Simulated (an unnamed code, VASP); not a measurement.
## SnO in VASP and in the unnamed code

```xyz
4
Lattice="3.4053 0.0000 0.0000 0.0000 5.7592 0.0000 0.0000 0.0000 4.2220" Properties=species:S:1:pos:R:3 pbc="T T T"
Sn    0.0000    1.3356    2.1665
Sn    1.7027    4.4236    0.0555
O     0.0000    5.1329    3.1110
O     1.7027    0.6263    1.0000
```

Change from the starting cell: strain +0.0150 x Voigt [1, 1, 0, 0, 0, 0], atoms carried along.

Alike in both runs: task single point; functional PBEsol; dispersion D3(BJ); k mesh 8 × 6 × 6; occupations gaussian, width 0.05 eV; no spin polarisation.

|  | VASP | unnamed code |
| --- | --- | --- |
| version | VASP 6.6.1 | unnamed code |
| potentials or method | VASP PAW PBE potentials, release 64 (Sn_d, O) | scalar-relativistic, plane waves, PAW |
| plane-wave cutoff (eV) | 520 | 420 |
| valence electrons in the cell | 40 | 40 |

```tsv
	VASP	unnamed code	unnamed code less VASP
gap on the k mesh at the Fermi level (eV)	1.37	1.38	+0.010
least direct gap on the mesh (eV)	2.06	2.07	+0.010
pressure (GPa)	-6.5	-6.6	-0.16
traceless stress, the component that is largest in VASP (GPa)	-1.07	-1.11	-0.039
rms of the force components (eV/Å)	0.328	0.358	+0.0296
```

VASP's potentials were made for PBE, not for PBEsol. Atom by atom the forces differ by 0.031 eV/Å (rms over components).

Cost of the runs:

- unnamed code: 25 s of wall time on 1 thread of an Intel Xeon at 2.5 GHz (Skylake/Cascade Lake), started by `dft run input.yaml --threads 1 --pin off --max-ram 2560MiB --backend cpu --events-out ev --progress --plain --runs-dir out`.

Each run was timed once on a shared host, so it is rough. A run may also have computed things that aren't shown. The unnamed code was a development build.
